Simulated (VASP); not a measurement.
# GaAg3 (Pm-3m) in VASP: single point with LDA

Aim: the single point of GaAg3 with LDA.

Program: VASP 6.6.1. These are calculated values, not measurements. Logs are shortened: lines on timing, memory, paths and dates and some standing lists are left out, and cuts for length are marked.

## Step 1: The cell of the first run

It takes space group Pm-3m (No. 221, cubic). Conventional cell: a = 4.081 Å, b = 4.081 Å, c = 4.081 Å, α = 90.00°, β = 90.00°, γ = 90.00°. Ga (site symmetry m-3m) has 12 Ag at 2.89 Å within 3.8 Å. Within 3.8 Å of Ag (site symmetry 4/mmm) lie 4 Ga at 2.89 Å and 8 Ag at 2.89 Å.

## Step 2: Single point, LDA

Input file INCAR:

```
SYSTEM = GaAg3
  PREC = Accurate
  ENCUT = 500
  EDIFF = 1E-6
  ISMEAR = -1
  SIGMA = 0.1
  LREAL = .False.
  LASPH = .True.
  NELM = 120
  ALGO = Normal
  ISIF = 2
  LWAVE = .False.
  LCHARG = .False.
  GGA = CA
  NBANDS = 31
  GGA_COMPAT = .False.
```

Input file KPOINTS:

```
regular mesh
0
Gamma
  6 6 6
  0 0 0
```

Input file POSCAR:

```
GaAg3
1.0
    4.0812953900      0.0000000000      0.0000000000
    0.0000000000      4.0812953900      0.0000000000
    0.0000000000      0.0000000000      4.0812953900
Ga Ag
1 3
Direct
    0.0000000000      0.0000000000      0.0000000000
    0.5000000000      0.0000000000      0.5000000000
    0.0000000000      0.5000000000      0.5000000000
    0.5000000000      0.5000000000      0.0000000000
```

Potentials or basis: VASP PAW LDA potentials, release 64 (Ga_d, Ag).

Run with:

```sh
$ cat potpaw_LDA.64/Ga_d/POTCAR potpaw_LDA.64/Ag/POTCAR > POTCAR
$ mpirun -np 1 vasp_std > vasp.out
```

OUTCAR:

```text
SYSTEM = GaAg3
   PREC = Accurate
   ENCUT = 500
   EDIFF = 1E-6
   ISMEAR = -1
   LREAL = .False.
   LASPH = .True.
   NELM = 120
   ISIF = 2
   GGA = CA

 ion  position               nearest neighbor table
   1  0.000  0.000  0.000-   2 2.89   3 2.89   4 2.89   2 2.89   3 2.89   3 2.89   4 2.89   3 2.89
                             2 2.89   4 2.89   2 2.89   4 2.89
   2  0.500  0.000  0.500-   1 2.89   3 2.89   4 2.89   1 2.89   4 2.89   3 2.89   4 2.89   4 2.89
                             1 2.89   3 2.89   1 2.89   3 2.89
   3  0.000  0.500  0.500-   1 2.89   2 2.89   4 2.89   1 2.89   4 2.89   1 2.89   2 2.89   1 2.89
                             2 2.89   4 2.89   4 2.89   2 2.89
   4  0.500  0.500  0.000-   1 2.89   2 2.89   3 2.89   2 2.89   3 2.89   1 2.89   2 2.89   2 2.89
                             1 2.89   3 2.89   3 2.89   1 2.89

  LATTYP: Found a simple cubic cell.
 ALAT       =     4.0812953900

  Lattice vectors:

 A1 = (   4.0812953900,   0.0000000000,   0.0000000000)
 A2 = (   0.0000000000,   4.0812953900,   0.0000000000)
 A3 = (   0.0000000000,   0.0000000000,   4.0812953900)

Analysis of symmetry for initial positions (statically):
=====================================================================
 Subroutine PRICEL returns:
 Original cell was already a primitive cell.

 Routine SETGRP: Setting up the symmetry group for a
 simple cubic supercell.

 Subroutine GETGRP returns: Found 48 space group operations
 (whereof 48 operations were pure point group operations)
 out of a pool of 48 trial point group operations.

The static configuration has the point symmetry O_h .

Analysis of symmetry for dynamics (positions and initial velocities):
=====================================================================
 Subroutine PRICEL returns:
 Original cell was already a primitive cell.

 Routine SETGRP: Setting up the symmetry group for a
 simple cubic supercell.

 Subroutine GETGRP returns: Found 48 space group operations
 (whereof 48 operations were pure point group operations)
 out of a pool of 48 trial point group operations.

The dynamic configuration has the point symmetry O_h .

 Subroutine INISYM returns: Found 48 space group operations
 (whereof 48 operations are pure point group operations),
 and found     1 'primitive' translations

[... 82 lines left out ...]
   NGXF,Y,Z  is equivalent  to a cutoff of  24.44, 24.44, 24.44 a.u.
 SYSTEM =  GaAg3
   PREC   = accura    normal or accurate (medium, high low for compatibility)
   ISTART =      0    job   : 0-new  1-cont  2-samecut
   ICHARG =      2    charge: 1-file 2-atom 10-const
   ISPIN  =      1    spin polarized calculation?
   LNONCOLLINEAR =      F non collinear calculations
   LSORBIT =      F    spin-orbit coupling
   LASPH  =      T    aspherical Exc in radial PAW
   ENCUT  =  500.0 eV  36.75 Ry    6.06 a.u.   7.44  7.44  7.44*2*pi/ulx,y,z
   NELM   =    120;   NELMIN=  2; NELMDL= -5     # of ELM steps
   EDIFF  = 0.1E-05   stopping-criterion for ELM
   LREAL  =      F    real-space projection
[... 7 lines left out ...]
   TEBEG  =    0.0;   TEEND  =   0.0 temperature during run
   PSTRESS=    0.0 pullay stress
   NELECT =      46.0000    total number of electrons
   NUPDOWN=      -1.0000    fix difference up-down
   EMIN   =  10.00;   EMAX   =-10.00  energy-range for DOS
   EFERMI =   0.00;   METHOD = LEGACY
   ISMEAR =    -1;   SIGMA  =   0.10  broadening in eV -4-tet -1-fermi 0-gaus
   EFERMI_NEDOS =   21; number of points for ismear=-14 and -15
   IALGO  =     38    algorithm
   IMIX   =      4    mixing-type and parameters
     AMIX     =   0.40;   BMIX     =  1.00
     AMIX_MAG =   1.60;   BMIX_MAG =  1.00
  volume/ion in A,a.u.               =      17.00       114.69
  Fermi-wavevector in a.u.,A,eV,Ry     =   1.437240  2.715991 28.105010  2.065660
  Thomas-Fermi vector in A             =   2.556340
   LORBIT       =      0    0 simple, 1 ext, 2 COOP (PROOUT), +10 PAW based schemes
   GGA     = CA    functional components
   LHFCALC =     F    Hartree Fock is set to
   AEXX    =    0.0000 exact exchange contribution
   IVDW    =     0    specifies the selected vdW correction
   LEPSILON=     F    determine dielectric tensor
   LRPA    =     F    only Hartree local field effects (RPA)
 non-spin polarized calculation
  energy-cutoff  :      500.00
  volume of cell :       67.98
 maximum number of plane-waves:      1755
 NGX is ok and might be reduce to    30

 number of electron      46.0000025 magnetization

 Free energy of the ion-electron system (eV)
  ---------------------------------------------------
  ext. energy  EPLUGINS =         0.00000000
  ---------------------------------------------------
  free energy    TOTEN  =       -14.92587890 eV

  energy without entropy =      -14.86195221  energy(sigma->0) =      -14.89391555

 E-fermi :   7.9674     XC(G=0): -12.4313

 val. band max:        7.9573846136   @ k =   0.5000   0.3333   0.1667
 cond. band min:       7.9922474789   @ k =   0.3333   0.1667   0.0000
 fundamental gap:      0.0348628653
 Fermi energy:         7.9674342202

 k-point     1 :       0.0000    0.0000    0.0000
  band No.  band energies     occupation
      1      -7.2024      2.00000
      2      -7.2024      2.00000
      3      -7.1928      2.00000
      4      -7.1928      2.00000
      5      -7.1928      2.00000
      6      -1.5904      2.00000
[... 669 lines left out ...]
     30      20.8567      0.00000
     31      20.8567      0.00000

------------------------ aborting loop because EDIFF is reached ----------------------------------------

  FORCE on cell =-STRESS in cart. coord.  units (eV):
  Direction    XX          YY          ZZ          XY          YZ          ZX
  --------------------------------------------------------------------------------------
  -------------------------------------------------------------------------------------
  Total       -3.1521216     -3.1521216     -3.1521216     -0.0000000     -0.0000000     -0.0000000
  in kB      -74.2881352    -74.2881352    -74.2881352     -0.0000000     -0.0000000     -0.0000000
  external PRESSURE =     -74.2881352 kB  Pullay stress =       0.0000000 kB

 VOLUME and BASIS-vectors are now :
 -----------------------------------------------------------------------------
  energy-cutoff  :      500.00
  volume of cell :       67.98
      direct lattice vectors                 reciprocal lattice vectors
     4.081295390  0.000000000  0.000000000     0.245020246  0.000000000  0.000000000
     0.000000000  4.081295390  0.000000000     0.000000000  0.245020246  0.000000000
     0.000000000  0.000000000  4.081295390     0.000000000  0.000000000  0.245020246

 POSITION                                       TOTAL-FORCE (eV/Angst)
 -----------------------------------------------------------------------------------
      0.00000      0.00000      0.00000         0.000000      0.000000      0.000000
      2.04065      0.00000      2.04065         0.000000      0.000000      0.000000
      0.00000      2.04065      2.04065         0.000000      0.000000      0.000000
      2.04065      2.04065      0.00000         0.000000      0.000000      0.000000
 -----------------------------------------------------------------------------------
    total drift:                                0.000000      0.000000     -0.000000

  FREE ENERGIE OF THE ION-ELECTRON SYSTEM (eV)
  ---------------------------------------------------
  free  energy   TOTEN  =       -14.9258789004 eV

  energy  without entropy=      -14.8619522075  energy(sigma->0) =      -14.89391555
```

OSZICAR:

```text
N       E                     dE             d eps       ncg     rms          rms(c)
DAV:   1     0.344424559630E+03    0.34442E+03   -0.22550E+04  1402   0.204E+03
DAV:   2     0.849150549123E+01   -0.33593E+03   -0.31513E+03  1261   0.461E+02
DAV:   3    -0.157194873522E+02   -0.24211E+02   -0.23821E+02  1422   0.106E+02
DAV:   4    -0.161703035266E+02   -0.45082E+00   -0.45063E+00  1394   0.145E+01
DAV:   5    -0.161787704827E+02   -0.84670E-02   -0.84659E-02  1442   0.196E+00    0.100E+01
DAV:   6    -0.149961064609E+02    0.11827E+01   -0.41109E+00  1345   0.164E+01    0.673E+00
DAV:   7    -0.149484401840E+02    0.47666E-01   -0.89903E-02  1469   0.330E+00    0.373E+00
DAV:   8    -0.149264715073E+02    0.21969E-01   -0.10224E-02  1830   0.746E-01    0.201E-01
DAV:   9    -0.149258916239E+02    0.57988E-03   -0.21211E-03  1533   0.581E-01    0.408E-02
DAV:  10    -0.149258793008E+02    0.12323E-04   -0.20656E-04  1543   0.162E-01    0.120E-02
DAV:  11    -0.149258789004E+02    0.40037E-06   -0.74112E-06  1617   0.233E-02
   1 F= -.14925879E+02 E0= -.14893916E+02  d E =-.639267E-01
```

stdout:

```text
POSCAR found type information on POSCAR GaAg
 POSCAR found :  2 types and       4 ions
 scaLAPACK will be used
 LDA part: xc-table for (Slater(with rela. corr.)+CA(PZ))
 , standard interpolation
 POSCAR, INCAR and KPOINTS ok, starting setup
 FFT: planning ... GRIDC
 FFT: planning ... GRID_SOFT
 FFT: planning ... GRID
 WAVECAR not read
 entering main loop
```

Wall time 28 s (1 thread of Intel Xeon (Emerald Rapids), shared host); peak memory 0.16 GiB.

What came out:

* Free energy: -14.9259 eV
* Pressure: -7.4 GPa
* Band gap on the k mesh: zero (bands 23 and 24 overlap by 4.04 eV)

Caveat: the cell stands under tension.

The gap in the log of VASP goes by the Fermi energy; the results here count the filled bands.